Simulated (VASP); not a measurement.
# RaSi (Cmcm) in VASP: further runs, part 2 of 2

VASP 6.6.1. The steps go on from the part before.

## 3. Relaxation of shape and atoms at fixed volume, PBE (39.14 Å³/atom)

File INCAR:

```
SYSTEM = RaSi
PREC = Accurate
ENCUT = 600
EDIFF = 1E-7
ISMEAR = 0
SIGMA = 0.05
LREAL = .FALSE.
LASPH = .TRUE.
NELM = 100
ALGO = Normal
ISIF = 4
LWAVE = .FALSE.
LCHARG = .FALSE.
GGA = PE
IBRION = 2
NSW = 60
EDIFFG = -0.01
```

File KPOINTS:

```
regular mesh
0
G
  4 4 4
  0 0 0
```

File POSCAR:

```
RaSi
1.0
    2.4810558792     -7.1761506866      0.0000000000
    2.4810558792      7.1761506866      0.0000000000
    0.0000000000      0.0000000000      4.3969647495
Ra Si
2 2
Direct
    0.8741257806      0.1258742194      0.2500000000
    0.1258742194      0.8741257806      0.7500000000
    0.5451317354      0.4548682646      0.2500000000
    0.4548682646      0.5451317354      0.7500000000
```

Potentials or basis: VASP PAW PBE potentials, release 64 (Ra_sv, Si).

Started as:

```
> cat potpaw_PBE.64/Ra_sv/POTCAR potpaw_PBE.64/Si/POTCAR > POTCAR
> mpirun -np 1 vasp_std > vasp.out
```

OUTCAR:

```text
SYSTEM = RaSi
   PREC = Accurate
   ENCUT = 600
   EDIFF = 1E-7
   ISMEAR = 0
   LREAL = .FALSE.
   LASPH = .TRUE.
   NELM = 100
   ISIF = 4
   GGA = PE
   IBRION = 2
   NSW = 60
   EDIFFG = -0.01

 ion  position               nearest neighbor table
   1  0.874  0.126  0.250-
   2  0.126  0.874  0.750-
   3  0.545  0.455  0.250-   4 2.55   4 2.55
   4  0.455  0.545  0.750-   3 2.55   3 2.55

  LATTYP: Found a base centered orthorhombic cell.
 ALAT       =     4.9621117584
 B/A-ratio  =     2.8923776956
 C/A-ratio  =     0.8861075614

  Lattice vectors:

 A1 = (   2.4810558792,  -7.1761506866,   0.0000000000)
 A2 = (   2.4810558792,   7.1761506866,   0.0000000000)
 A3 = (   0.0000000000,   0.0000000000,   4.3969647495)

Analysis of symmetry for initial positions (statically):
=====================================================================
 Subroutine PRICEL returns:
 Original cell was already a primitive cell.

 Routine SETGRP: Setting up the symmetry group for a
 base centered orthorhombic supercell.

 Subroutine GETGRP returns: Found  8 space group operations
 (whereof  4 operations were pure point group operations)
 out of a pool of  8 trial point group operations.

The static configuration has the point symmetry C_2h.
 The point group associated with its full space group is D_2h.

Analysis of symmetry for dynamics (positions and initial velocities):
=====================================================================
 Subroutine PRICEL returns:
 Original cell was already a primitive cell.

 Routine SETGRP: Setting up the symmetry group for a
 base centered orthorhombic supercell.

 Subroutine GETGRP returns: Found  8 space group operations
 (whereof  4 operations were pure point group operations)
 out of a pool of  8 trial point group operations.

The dynamic configuration has the point symmetry C_2h.
[... 119 lines left out ...]
     AMIX     =   0.40;   BMIX     =  1.00
     AMIX_MAG =   1.60;   BMIX_MAG =  1.00
  volume/ion in A,a.u.               =      39.14       264.15
  Fermi-wavevector in a.u.,A,eV,Ry     =   0.922339  1.742968 11.574597  0.850709
  Thomas-Fermi vector in A             =   2.047855
   LORBIT       =      0    0 simple, 1 ext, 2 COOP (PROOUT), +10 PAW based schemes
   GGA     = PE    functional components
   LHFCALC =     F    Hartree Fock is set to
   AEXX    =    0.0000 exact exchange contribution
   IVDW    =     0    specifies the selected vdW correction
   LEPSILON=     F    determine dielectric tensor
   LRPA    =     F    only Hartree local field effects (RPA)
 conjugate gradient relaxation of ions
 non-spin polarized calculation
 Gauss-broadening in eV      SIGMA  =   0.05
  energy-cutoff  :      600.00
  volume of cell :      156.57
 maximum number of plane-waves:      5241
 NGX is ok and might be reduce to    64
   NGX = 31   NGY = 31   NGZ = 17

--------------------------------------- Ionic step        1  -------------------------------------------

 number of electron      27.9999999 magnetization

 Free energy of the ion-electron system (eV)
  ---------------------------------------------------
  ext. energy  EPLUGINS =         0.00000000
  ---------------------------------------------------
  free energy    TOTEN  =       -14.40447896 eV

  energy without entropy =      -14.40438703  energy(sigma->0) =      -14.40443299

------------------------ aborting loop because EDIFF is reached ----------------------------------------

  FORCE on cell =-STRESS in cart. coord.  units (eV):
  Direction    XX          YY          ZZ          XY          YZ          ZX
  --------------------------------------------------------------------------------------
  -------------------------------------------------------------------------------------
  Total       -0.7949920     -0.9049584     -1.0154708      0.0000000     -0.0000000      0.0000000
  in kB       -8.1350885     -9.2603656    -10.3912302      0.0000000     -0.0000000      0.0000000
  external PRESSURE =      -9.2622281 kB  Pullay stress =       0.0000000 kB
[... 95 lines left out ...]
  FREE ENERGIE OF THE ION-ELECTRON SYSTEM (eV)
  ---------------------------------------------------
  free  energy   TOTEN  =       -14.4052068762 eV

  energy  without entropy=      -14.4050834257  energy(sigma->0) =      -14.40514515

[... ionic steps 4 to 8 ...]

--------------------------------------- Ionic step        9  -------------------------------------------

 number of electron      28.0000000 magnetization

------------------------ aborting loop because EDIFF is reached ----------------------------------------
[... 71 lines left out ...]
--------------------------------------- Ionic step       11  -------------------------------------------

 number of electron      28.0000000 magnetization

 Free energy of the ion-electron system (eV)
  ---------------------------------------------------
  ext. energy  EPLUGINS =         0.00000000
  ---------------------------------------------------
  free energy    TOTEN  =       -14.40569986 eV

  energy without entropy =      -14.40562176  energy(sigma->0) =      -14.40566081

 E-fermi :   4.0742     XC(G=0):  -8.4023

 val. band max:        3.9768736162   @ k =   0.2500  -0.0000   0.0000
 cond. band min:       4.1633420186   @ k =   0.0000   0.0000   0.2500
 fundamental gap:      0.1864684024
 Fermi energy:         4.0741528195

 k-point     1 :       0.0000    0.0000    0.0000
  band No.  band energies     occupation
      1     -26.2108      2.00000
      2     -26.1769      2.00000
      3      -8.5262      2.00000
      4      -7.9853      2.00000
      5      -7.9471      2.00000
      6      -7.8452      2.00000
[... 461 lines left out ...]
  FREE ENERGIE OF THE ION-ELECTRON SYSTEM (eV)
  ---------------------------------------------------
  free  energy   TOTEN  =       -14.4056998569 eV

  energy  without entropy=      -14.4056217615  energy(sigma->0) =      -14.40566081

 reached required accuracy - stopping structural energy minimisation
```

CONTCAR:

```text
RaSi
   1.00000000000000
     2.4866179654020995   -7.1677339454551703    0.0000000000000000
     2.4866179654020995    7.1677339454551703   -0.0000000000000000
     0.0000000000000000    0.0000000000000000    4.3922811899165231
  Ra              Si
     2     2
Direct
     0.8730999701565957    0.1269000298434041    0.2500000000000000
     0.1269000298434041    0.8730999701565957    0.7500000000000000
     0.5452787176741120    0.4547212823258882    0.2500000000000000
     0.4547212823258882    0.5452787176741120    0.7500000000000000

  0.00000000E+00  0.00000000E+00  0.00000000E+00
  0.00000000E+00  0.00000000E+00  0.00000000E+00
  0.00000000E+00  0.00000000E+00  0.00000000E+00
  0.00000000E+00  0.00000000E+00  0.00000000E+00
```

Run time: 7.6 min. Hardware: 1 thread of Intel Xeon Platinum 8375C at 2.90GHz (Ice Lake), shared host; peak memory 0.46 GiB.

What came out:

```yaml
Free_energy: -14.4057 eV
Energy_gained_by_relaxing: 0.3 meV/atom
Ionic_steps: 11
Pressure_after_relaxing: -1.1 GPa
Largest_force_after_relaxing: 0.006 eV/Å
Band_gap_on_the_k_mesh: zero (bands 14 and 15 overlap by 0.32 eV)
```

Forces on the atoms (eV/Å):
```
Ra   0.000  0.002  0.000
Ra   0.000 -0.002  0.000
Si   0.000 -0.006  0.000
Si   0.000  0.006  0.000
```

Step by step:
```tsv
step	energy change (eV)	largest force (eV/Å)	pressure (GPa)	volume (Å³)
1	0.0000	0.0628	-0.93	156.57
2	-0.0006	0.0478	-0.96	156.57
3	-0.0007	0.0419	-1.02	156.57
4	-0.0009	0.0301	-1.05	156.57
5	-0.0009	0.0276	-1.03	156.57
6	-0.0010	0.0168	-1.07	156.57
7	-0.0011	0.0085	-1.02	156.57
8	-0.0011	0.0092	-1.06	156.57
9	-0.0011	0.0088	-1.03	156.57
10	-0.0012	0.0065	-1.08	156.57
11	-0.0012	0.0059	-1.12	156.57
```

Final structure:
```yaml
crystal:
  lattice:
    - [2.48662, -7.16773, 0.00000]
    - [2.48662, 7.16773, 0.00000]
    - [0.00000, 0.00000, 4.39228]
  atoms:
    - { symbol: Ra, position: [0.87310, 0.12690, 0.25000] }
    - { symbol: Ra, position: [0.12690, 0.87310, 0.75000] }
    - { symbol: Si, position: [0.54528, 0.45472, 0.25000] }
    - { symbol: Si, position: [0.45472, 0.54528, 0.75000] }
```

Levels at points of the mesh, in eV from the Fermi level:
```tsv
k point	band 11	band 12	band 13	band 14	band 15	band 16	band 17	band 18
(0.00, 0.00, 0.00)	-2.14	-1.75	-1.64	-0.75	0.94	1.54	1.63	1.72
(0.50, 0.00, 0.00)	-2.88	-2.41	-1.17	-0.60	0.34	0.90	1.81	1.93
(0.50, 0.50, 0.00)	-2.15	-1.68	-1.17	-0.92	0.17	0.75	1.80	2.62
(0.00, 0.00, 0.50)	-1.90	-1.90	-1.14	-1.14	0.19	0.19	2.34	2.34
(0.50, 0.00, 0.50)	-1.97	-1.97	-1.14	-1.14	1.16	1.16	2.36	2.36
(0.50, 0.50, 0.50)	-2.12	-2.12	-1.02	-1.02	0.43	0.43	1.66	1.66
```

Caveat: spin-orbit coupling is left out, which moves the levels of the heavy elements.

The gap in the log of VASP goes by the Fermi energy; the results here count the filled bands.